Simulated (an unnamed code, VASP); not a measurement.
## Ti3Si2: VASP beside the unnamed code

```xyz
5
Lattice="4.3090 0.0000 0.0000 -2.1545 3.7317 0.0000 0.0000 0.0000 5.4359" Properties=species:S:1:pos:R:3 pbc="T T T"
Ti    0.0000    0.0000    4.1290
Ti    0.0000    0.0000    1.3069
Ti    2.1545    1.2439    0.0000
Si    2.1545    1.2439    2.7179
Si    0.0000    2.4878    0.0000
```

Change from the starting cell: species swapped into the Fe3Ge2 type (P-6m2, No. 187).

Alike in both runs: task relaxation of cell and atoms; functional PBE; k mesh 12 × 12 × 8; occupations gaussian, width 0.1 eV; no spin polarisation.

```csv
,VASP,unnamed code
version,VASP 6.6.1,unnamed code
potentials or method,"VASP PAW PBE potentials, release 64 (Ti_sv, Si)","scalar-relativistic, plane waves, PAW"
plane-wave cutoff (eV),600,420
valence electrons in the cell,44,44
```

|  | VASP | unnamed code | unnamed code less VASP |
| --- | --- | --- | --- |
| gap on the k mesh at the Fermi level, each at its own relaxed structure (eV) | none | none | - |
| relaxed volume (Å³/atom) | 17.50 | 17.50 | -0.003 |
| relaxed length of the cell vector where the two differ most in proportion (Å) | 5.430 | 5.430 | -0.0008 |

A gap of «none» marks a metal or a gap that the smearing closes.

Cost of the runs:

- unnamed code: 192 s of wall time on 1 thread of an Intel Xeon at 2.5 GHz (Skylake/Cascade Lake), started by `dft run input.yaml --threads 1 --pin off --max-ram 2560MiB --backend cpu --events-out ev --progress --plain --runs-dir out`.

Each run was timed once on a host shared with other jobs, which can slow it. The unnamed code's time covers its whole relaxation, of 5 steps. The unnamed code was a development build. These times show the scale of the cost.
